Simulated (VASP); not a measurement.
Cs:

```
Cs
1.0
     4.92260    0.00000    0.00000
     0.00000    4.92260    0.00000
     0.00000    0.00000    4.92260
Cs
1
Direct
  0.00000 0.00000 0.00000
```

This isn't the form of Cs at room conditions, which is bcc.

| Quantity | Value |
| --- | --- |
| Program | VASP 6.6.1 |
| Task | relaxation of cell and atoms |
| Functional | revPBE |
| Potentials or basis | VASP PAW PBE potentials, release 64 (Cs_sv) |
| Cutoff | 500 eV |
| k mesh | 7 × 7 × 7 |
| Occupations | fermi-dirac, width 0.1 eV |
| Spin | no spin polarisation |

At the start: pressure 0.3 GPa; volume 119.28 Å³/atom.

Q: Where does the relaxation end?

A: Over 4 steps the energy falls by 17.0 meV/atom and the volume is 140.15 Å³/atom (+17.5 %); space group Pm-3m (No. 221, to 0.1 Å) before and after.

The path:
| step | energy change (eV) | largest force (eV/Å) | pressure (GPa) | volume (Å³) |
| --- | --- | --- | --- | --- |
| 1 | 0.0000 | 0.0000 | 0.29 | 119.28 |
| 2 | -0.0058 | 0.0000 | 0.22 | 122.99 |
| 3 | -0.0158 | 0.0000 | 0.06 | 134.55 |
| 4 | -0.0170 | 0.0000 | 0.01 | 140.15 |

Final structure:
```cif
data_structure
_symmetry_space_group_name_H-M 'P 1'
_symmetry_Int_Tables_number 1
_cell_length_a 5.1944
_cell_length_b 5.1944
_cell_length_c 5.1944
_cell_angle_alpha 90.000
_cell_angle_beta 90.000
_cell_angle_gamma 90.000
_cell_volume 140.15
loop_
_atom_site_label
_atom_site_type_symbol
_atom_site_fract_x
_atom_site_fract_y
_atom_site_fract_z
_atom_site_occupancy
Cs1 Cs 0.00000 0.00000 0.00000 1
```

Caveat: the volume moved by over 15 % at a fixed basis, so the end points are rough; the PAW data sets were made with another functional, which shifts forces and pressure a little.

Run time: the revPBE cell relaxation behind this took 1.7 min of wall time on one MPI rank of Intel Xeon 8259CL. Command: `mpirun -np 1 vasp_std > vasp.out`. The host was shared with other jobs.
